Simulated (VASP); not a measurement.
A run of VASP 6.6.1:

File INCAR:

```
SYSTEM = As
ALGO = Normal
EDIFF = 1E-7
EDIFFG = -0.005
ENCUT = 500
GGA_COMPAT = .FALSE.
IBRION = 2
ISIF = 3
ISMEAR = -1
LASPH = .TRUE.
LCHARG = .FALSE.
LREAL = .FALSE.
LWAVE = .FALSE.
NELM = 120
NELMIN = 4
NSW = 60
PREC = Accurate
PSTRESS = 310.0
SIGMA = 0.1
```

Contents of KPOINTS:

```
k-points
0
G
  12 12 12
  0 0 0
```

The input POSCAR:

```
As
1.0
    0.0000000000      2.5689700045      2.5689700045
    2.5689700045      0.0000000000      2.5689700045
    2.5689700045      2.5689700045      0.0000000000
As
2
Direct
   -0.1250000000     -0.1250000000     -0.1250000000
    0.1250000000      0.1250000000      0.1250000000
```

Potentials or basis: VASP PAW LDA potentials, release 64 (As).

Launch:

```sh
$ cat potpaw_LDA.64/As/POTCAR > POTCAR
$ mpirun -np 1 vasp_std > vasp.out
```

Hardware: 1 thread of Intel(R) Xeon(R) Processor (Emerald Rapids), on a shared host.

Q: Estimate the wall time of this run.

A: It took 71 s on 1 thread of Intel(R) Xeon(R) Processor (Emerald Rapids), with other jobs on the host, peak memory 0.16 GiB. Counts: scf iterations 86, k points 72, ion steps 17.
